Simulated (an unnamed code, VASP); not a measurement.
Cu5AgIr4RuRh in VASP and in the unnamed code

Contents of INCAR:

```
PREC     = Accurate       # precision mode
ENCUT    = 600            # plane-wave cutoff, eV
EDIFF    = 1E-7           # SCF threshold, eV
ISMEAR   = 0              # smearing method
SIGMA    = 0.1            # smearing width, eV
LREAL    = F              # projectors in reciprocal space
LASPH    = T              # aspherical terms in the spheres
NELM     = 100            # most SCF steps
ALGO     = Fast           # electronic algorithm
ISIF     = 3              # what is computed and relaxed
LWAVE    = F              # write WAVECAR
LCHARG   = F              # write CHGCAR
GGA      = PE             # functional
IBRION   = 2              # ionic algorithm
NSW      = 45             # ionic steps
EDIFFG   = -0.04          # ionic threshold
ISYM     = 0
```

Contents of KPOINTS:

```
Automatic mesh
0
Gamma
  5 5 3
```

POSCAR

```
Cu5AgIr4RuRh
1.0
   -3.8345218061     -3.8451047729      0.0084456637
    0.0167600990      3.8198990102      3.7683071102
   -3.8066202225      3.8256488529     -3.7908170519
Cu Ru Rh Ag Ir
5 1 1 1 4
Direct
    0.6769432828      0.3297238094      0.3298150610
    0.9891290982      0.4995332198      0.0070780527
    0.8322056619      0.6752740442      0.6649222554
    0.3340860239      0.6756634580      0.6665002218
    0.1692568059      0.8164612890      0.3433526955
    0.6721498255      0.8279911860      0.3157538309
    0.4830948934      0.9897410823      0.0066247901
    0.8286629095      0.1774419941      0.6675007321
    0.0097169477      0.0011231993      0.0120231529
    0.3280164981      0.1759035962      0.6657454786
    0.1875070233      0.3236855619      0.3337632069
    0.4917248204      0.5005918058      0.9974732048
```

Input for the unnamed code:

```yaml
crystal:
  lattice:
    - [-3.8345218061, -3.8451047729, 0.0084456637]
    - [0.016760099, 3.8198990102, 3.7683071102]
    - [-3.8066202225, 3.8256488529, -3.7908170519]
  atoms:
    - { symbol: Cu, position: [0.6769432828, 0.3297238094, 0.329815061] }
    - { symbol: Cu, position: [0.9891290982, 0.4995332198, 0.0070780527] }
    - { symbol: Cu, position: [0.8322056619, 0.6752740442, 0.6649222554] }
    - { symbol: Cu, position: [0.3340860239, 0.675663458, 0.6665002218] }
    - { symbol: Cu, position: [0.1692568059, 0.816461289, 0.3433526955] }
    - { symbol: Ru, position: [0.6721498255, 0.827991186, 0.3157538309] }
    - { symbol: Rh, position: [0.4830948934, 0.9897410823, 0.0066247901] }
    - { symbol: Ag, position: [0.8286629095, 0.1774419941, 0.6675007321] }
    - { symbol: Ir, position: [0.0097169477, 0.0011231993, 0.0120231529] }
    - { symbol: Ir, position: [0.3280164981, 0.1759035962, 0.6657454786] }
    - { symbol: Ir, position: [0.1875070233, 0.3236855619, 0.3337632069] }
    - { symbol: Ir, position: [0.4917248204, 0.5005918058, 0.9974732048] }
  symmetry: { detect: false }
basis:
  ecutwfc: 420
kpoints:
  mp_grid: { grid: [5, 5, 3] }
hamiltonian:
  xc: pbe
scf:
  occupations: { method: gaussian, width: 0.1 }
  lower_state_search: "off"
output:
  forces: true
  stress: true
  eigenvalues: true
relax:
  adjacent_minimum: "off"
  f_tol: 0.04
  max_steps: 25
  cell: { stress_tol: 0.3 }
```

Alike in both runs: task relaxation of cell and atoms; functional PBE; k mesh 5 × 5 × 3; occupations gaussian, width 0.1 eV; no spin polarisation.

|  | VASP | unnamed code |
| --- | --- | --- |
| version | VASP 6.6.1 | unnamed code |
| potentials or method | VASP PAW PBE potentials, release 64 (Cu, Ru_pv, Rh_pv, Ag, Ir) | scalar-relativistic, plane waves, PAW |
| plane-wave cutoff (eV) | 600 | 420 |
| valence electrons in the cell | 131 | 215 |

VASP gave:

| Property | Result |
| --- | --- |
| gap on the k mesh at the Fermi level, each at its own relaxed structure (eV) | none |
| relaxed volume (Å³/atom) | 13.83 |
| relaxed length of the cell vector where the two differ most in proportion (Å) | 5.437 |

Question: What did the unnamed code give for the same quantities?

Answer: gap on the k mesh at the Fermi level, each at its own relaxed structure (eV): none; relaxed volume (Å³/atom): 13.80; relaxed length of the cell vector where the two differ most in proportion (Å): 5.432.

A gap of «none» marks a metal or a gap that the smearing closes. VASP's potentials hold 131 valence electrons a cell and the unnamed code's 215, so a difference there can come from the potentials and not from the codes.

Spin-orbit coupling is off throughout.

Cost of the runs:

- unnamed code: 140 s of wall time on 4 threads of an Arm Neoverse V1, started by `dft run input.yaml --threads 4 --pin off --max-ram 9216MiB --backend cpu --events-out ev --progress --plain --runs-dir out`.

Each run was timed once on a host shared with other jobs, which can slow it. The unnamed code's time covers its whole relaxation, of 4 steps. The unnamed code was a development build.
